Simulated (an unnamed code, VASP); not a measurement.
Two plane-wave programs on SiO

```
Si O
1.0
     3.43906    0.00000    0.00000
    -1.71953    2.97831    0.00000
     0.00000    0.00000    6.85136
Si O
2 2
Direct
  0.33333 0.66667 0.25000
  0.66667 0.33333 0.75000
  0.33333 0.66667 0.75000
  0.66667 0.33333 0.25000
```

Alike in both runs: functional PBE; k mesh 12 × 12 × 6; occupations gaussian, width 0.01 eV; no spin polarisation.

The unnamed code relaxed the structure, and its values are those at the end. VASP's run is a single point on that final structure, the one shown.

```csv
,VASP,unnamed code
version,VASP 6.6.1,unnamed code
potentials or method,"VASP PAW PBE potentials, release 64 (Si, O)","scalar-relativistic, plane waves, PAW"
plane-wave cutoff (eV),520,420
valence electrons in the cell,20,20
```

```tsv
	VASP	unnamed code	unnamed code less VASP
gap on the k mesh at the Fermi level (eV)	0.11	0.11	+0.001
least direct gap on the mesh (eV)	0.21	0.21	-0.002
pressure (GPa)	0.1	0.0	-0.09
```

With one functional, cell and mesh, what is left measures potentials, basis and numerics.

Run times:

|  | unnamed code | VASP |
| --- | --- | --- |
| wall time | 13 s | not given |
| run on | 1 thread | 1 core |
| processor | Intel Xeon 6975P-C (Granite Rapids) | Intel Xeon 6975P-C (Granite Rapids) |
| launch command | `dft run input.yaml --threads 1 --pin off --max-ram 2560MiB --backend cpu --events-out ev --progress --plain --runs-dir out` | `mpirun -np 1 vasp_std > vasp.out` |

Each time is that of a single run on a host shared with other jobs, which can slow it. The unnamed code's time covers its whole relaxation, of 6 steps. The unnamed code was a development build. These times show the scale of the cost.
